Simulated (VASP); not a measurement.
**ZnSn2N2: single point with PBE**

ZnSn2N2:

```
Zn Sn N
1.0
     3.18686   -6.35194    0.00000
     3.18686    6.35194    0.00000
     0.00000    0.00000    3.02792
Zn Sn N
1 2 2
Direct
  0.50000 0.50000 0.00000
  0.71565 0.28435 0.00000
  0.28435 0.71565 0.00000
  0.91313 0.91313 0.00000
  0.08687 0.08687 0.00000
```

The cell was generated, and may not be a known phase.

* Program: VASP 6.6.1
* Task: single point
* Functional: PBE
* Potentials or basis: VASP PAW PBE potentials, release 64 (Zn, Sn_d, N)
* Cutoff: 520 eV
* k mesh: 6 × 6 × 10
* Occupations: gaussian, width 0.1 eV
* Spin: no spin polarisation

The pressure is 0.7 GPa. The largest force is 1.618 eV/Å and the band gap on the k mesh is zero (bands 25 and 26 overlap by 1.42 eV).

Forces in eV/Å, atoms in the order of the input:
```
Zn   0.000  0.000  0.000
Sn   0.000 -0.004  0.000
Sn   0.000  0.004  0.000
N   -1.618  0.000  0.000
N    1.618  0.000  0.000
```

Stress tensor (GPa, compression positive):
```
 2.19  0.00  0.00
 0.00 -0.05  0.00
 0.00  0.00 -0.09
```

Levels at points of the mesh, in eV from the Fermi level:
```csv
k point,band 23,band 24,band 25,band 26,band 27,band 28
"(0.00, 0.00, 0.00)",-3.49,-2.96,-1.62,1.53,1.77,2.59
"(0.50, 0.00, 0.00)",-3.86,-2.07,0.24,0.40,1.81,2.08
"(0.50, 0.50, 0.00)",-2.96,-2.90,-1.08,0.78,0.88,2.59
"(0.00, 0.00, 0.50)",-3.36,-1.45,-0.50,-0.41,0.54,1.03
"(0.50, 0.00, 0.50)",-2.80,-2.43,-0.79,-0.05,0.43,1.90
"(0.50, 0.50, 0.50)",-3.15,-1.92,-0.26,0.09,0.52,1.23
```

Wall time 11 min on 1 thread of Intel Xeon 8259CL (shared host), peak memory 0.45 GiB.

Caveat: the standard files for N, O and F lose accuracy on very short bonds; spin-orbit coupling is left out, which moves the levels of the heavy elements; forces of over 1 eV/Å act on the atoms, so gaps and moduli don't describe the material at rest.
